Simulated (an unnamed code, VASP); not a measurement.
## CuCl2 in VASP and in the unnamed code

INCAR

```
SYSTEM = CuCl2
PREC     = Accurate       ! precision mode
ENCUT    = 600            ! plane-wave cutoff, eV
EDIFF    = 1E-6           ! SCF threshold, eV
ISMEAR   = 0              ! smearing method
SIGMA    = 0.05           ! smearing width, eV
LREAL    = .False.        ! projectors in reciprocal space
LASPH    = .True.         ! aspherical terms in the spheres
NELM     = 200            ! most SCF steps
ALGO     = Normal         ! electronic algorithm
ISIF     = 2              ! what is computed and relaxed
LWAVE    = .False.        ! write WAVECAR
LCHARG   = .True.         ! write CHGCAR
ISPIN    = 2              ! spin polarisation
MAGMOM   = 0 0 0          ! initial moments
LORBIT   = 11             ! projections on sites
LMAXMIX  = 4              ! l up to which the mixer works
LDAU     = .True.         ! DFT+U
LDAUTYPE = 1            
LDAUL    = 2 -1           ! shell
LDAUU    = 6 0            ! U, eV
LDAUJ    = 0.7 0        
LDAUPRINT= 1            
GGA      = PE             ! functional
LELF     = .True.         ! ELF
LVHAR    = .True.       
NBANDS   = 24             ! bands
GGA_COMPAT= .False.
```

The input KPOINTS:

```
regular mesh
0
Gamma
  5 5 5
  0 0 0
```

Contents of POSCAR:

```
CuCl2
1.0
    0.0000000000      3.0438866400      3.0438866400
    3.0438866400      0.0000000000      3.0438866400
    3.0438866400      3.0438866400      0.0000000000
Cu Cl
1 2
Direct
    0.0000000000      0.0000000000      0.0000000000
    0.2500000000      0.2500000000      0.2500000000
    0.7500000000      0.7500000000      0.7500000000
```

Input for the unnamed code:

```yaml
crystal:
  lattice:
    - [0.0, 3.04388664, 3.04388664]
    - [3.04388664, 0.0, 3.04388664]
    - [3.04388664, 3.04388664, 0.0]
  atoms:
    - { symbol: Cu, position: [0.0, 0.0, 0.0], spin: 1.0 }
    - { symbol: Cl, position: [0.25, 0.25, 0.25] }
    - { symbol: Cl, position: [0.75, 0.75, 0.75] }
basis:
  ecutwfc: 420
  ecutrho_ratio: 4
kpoints:
  mp_grid: { grid: [5, 5, 5] }
hamiltonian:
  xc: pbe
  hubbard:
    sites:
      - { site: 0, l: d, u: 6.0, j: 0.7, starting_ns: [{ spin: up, occupation_matrix: s0up }, { spin: down, occupation_matrix: s0down }] }
    occupation_matrices:
      s0up:
        matrix:
          - [0.97, 0.0, 0.0, 0.0, 0.0]
          - [0.0, 0.97, 0.0, 0.0, 0.0]
          - [0.0, 0.0, 0.97, 0.0, 0.0]
          - [0.0, 0.0, 0.0, 0.97, 0.0]
          - [0.0, 0.0, 0.0, 0.0, 0.97]
      s0down:
        matrix:
          - [0.53111, 0.26462, -0.09036, -0.37434, -0.07745]
          - [0.26462, 0.81045, 0.05448, 0.22571, 0.0467]
          - [-0.09036, 0.05448, 0.9514, -0.07707, -0.01595]
          - [-0.37434, 0.22571, -0.07707, 0.65071, -0.06606]
          - [-0.07745, 0.0467, -0.01595, -0.06606, 0.95633]
    ns_hold: { iters: 5 }
scf:
  occupations: { method: gaussian, width: 0.05 }
  lower_state_search: "off"
  max_iter: 150
output:
  forces: true
  stress: true
  eigenvalues: true
  populations: true
  hubbard: { sites: [{ site: 0, l: d }] }
  write_density: true
  write_potential: true
  elf: true
  volumetric_format: npy
magnetization:
  spin_polarized: true
```

Alike in both runs: task single point; functional PBE; k mesh 5 × 5 × 5; occupations gaussian, width 0.05 eV; collinear spin; Hubbard terms Cu d U = 6.0 eV, J = 0.7 eV.

|  | VASP | unnamed code |
| --- | --- | --- |
| version | VASP 6.6.1 | unnamed code |
| potentials or method | VASP PAW PBE potentials, release 64 (Cu, Cl), cutoff 600 eV | scalar-relativistic, plane waves, PAW |
| valence electrons in the cell | 25 | 33 |

|  | VASP | unnamed code | unnamed code less VASP |
| --- | --- | --- | --- |
| gap on the k mesh at the Fermi level (eV) | none | none | - |
| pressure (GPa) | 2.2 | 3.0 | +0.76 |
| net moment per atom (μB) | 0.00 | 0.00 | 0.000 |

The programs project onto different local orbitals, so the same U acts differently, and such runs can settle in different states. A gap of «none» marks a metal or a gap that the smearing closes. VASP's potentials hold 25 valence electrons a cell and the unnamed code's 33, so a difference there can come from the potentials and not from the codes. The unnamed code's warnings: filled band counts differ across k points, seeded moment not kept, specified occupation not kept, symmetry narrowed by occupation matrices.

Cost of the runs:

|  | VASP | unnamed code |
| --- | --- | --- |
| wall time | not given | 25 s |
| run on | 1 core | 2 threads |
| processor | Intel Xeon 6975P-C | Arm Neoverse N1 |
| launch command | `mpirun -np 1 vasp_std > vasp.out` | `dft run input.yaml --threads 2 --pin off --max-ram 3072MiB --backend cpu --events-out ev --progress --plain --runs-dir out` |

Each time is that of a single run on a shared host, so it is rough. A run may also have computed things that aren't shown. The unnamed code was a development build.
